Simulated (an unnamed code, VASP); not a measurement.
**Sb: VASP beside the unnamed code**

```
Sb
1.0
    -1.89413    1.89413    1.89413
     1.89413   -1.89413    1.89413
     1.89413    1.89413   -1.89413
Sb
1
Direct
  0.00000 0.00000 0.00000
```

Alike in both runs: task relaxation of cell and atoms; functional LDA; k mesh 12 × 12 × 12; occupations fermi-dirac, width 0.1 eV; no spin polarisation.

```csv
,VASP,unnamed code
version,VASP 6.6.1,unnamed code
potentials or method,"VASP PAW LDA potentials, release 64 (Sb), cutoff 600 eV","plane waves (420 eV) with PAW, scalar-relativistic"
valence electrons in the cell,5,15
```

|  | VASP | unnamed code | unnamed code less VASP |
| --- | --- | --- | --- |
| relaxed volume (Å³/atom) | 25.58 | 25.52 | -0.053 |
| relaxed cell length with the largest relative difference (Å) | 3.215 | 3.213 | -0.0022 |

LDA's correlation is that of Perdew and Zunger in VASP and of Perdew and Wang (1992) in the unnamed code. VASP's potentials hold 5 valence electrons a cell and the unnamed code's 15, so a difference there can come from the potentials and not from the codes.

Spin-orbit coupling is off throughout.

Run times:

|  | VASP | unnamed code |
| --- | --- | --- |
| wall time | not given | 3.2 s |
| run on | 1 core | 2 threads |
| processor | Intel Xeon 6975P-C (Granite Rapids) | Arm Neoverse V1 |
| launch command | `mpirun -np 1 vasp_std > vasp.out` | `dft run input.yaml --threads 2 --pin off --max-ram 5120MiB --backend cpu --events-out ev --progress --plain --runs-dir out` |

Each time is that of a single run on a shared host, so it is rough. The unnamed code's time covers its whole relaxation, of 5 steps. The unnamed code was a development build. These times show the scale of the cost.
